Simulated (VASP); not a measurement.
A run of VASP 6.6.1 is set up as follows.

File INCAR:

```
SYSTEM = HfH2
  PREC = Accurate
  ENCUT = 520
  EDIFF = 1E-6
  ISMEAR = 0
  SIGMA = 0.15
  LREAL = .False.
  LASPH = .True.
  NELM = 100
  ALGO = Normal
  ISIF = 2
  LWAVE = .False.
  LCHARG = .True.
  LELF = .True.
  LVHAR = .True.
  NBANDS = 13
```

Contents of KPOINTS:

```
Automatic mesh
0
Gamma
  22 22 22
  0 0 0
```

Contents of POSCAR:

```
HfH2
1.0
   -1.8358052468      1.8358052468      1.9565999653
    1.8358052468     -1.8358052468      1.9565999653
    1.8358052468      1.8358052468     -1.9565999653
Hf H
1 2
Direct
    0.0000000000      0.0000000000      0.0000000000
    0.7500000000      0.2500000000      0.5000000000
    0.2500000000      0.7500000000      0.5000000000
```

Potentials or basis: VASP PAW LDA potentials, release 64 (Hf_pv, H).

The run is started by

```console
$ cat potpaw_LDA.64/Hf_pv/POTCAR potpaw_LDA.64/H/POTCAR > POTCAR
$ mpirun -np 1 vasp_std > vasp.out
```

**Question.** Predict the pressure.

**Answer.** -10.6 GPa.

**Question.** Predict the band gap on the k mesh.

**Answer.** Zero (bands 6 and 7 overlap by 1.09 eV).

Stress tensor (GPa, compression positive):
```
-15.61   0.00   0.00
  0.00 -15.61   0.00
  0.00   0.00  -0.60
```

Caveat: the stress differs along the axes, from -16 to -1 GPa; spin-orbit coupling is left out, which moves the levels of the heavy elements.

Timing: the LDA single point behind this (3 atoms in its input) took 61 s of wall time on one MPI rank of Intel Xeon 6975P-C (Granite Rapids). The host was shared with other jobs, which can slow a run.
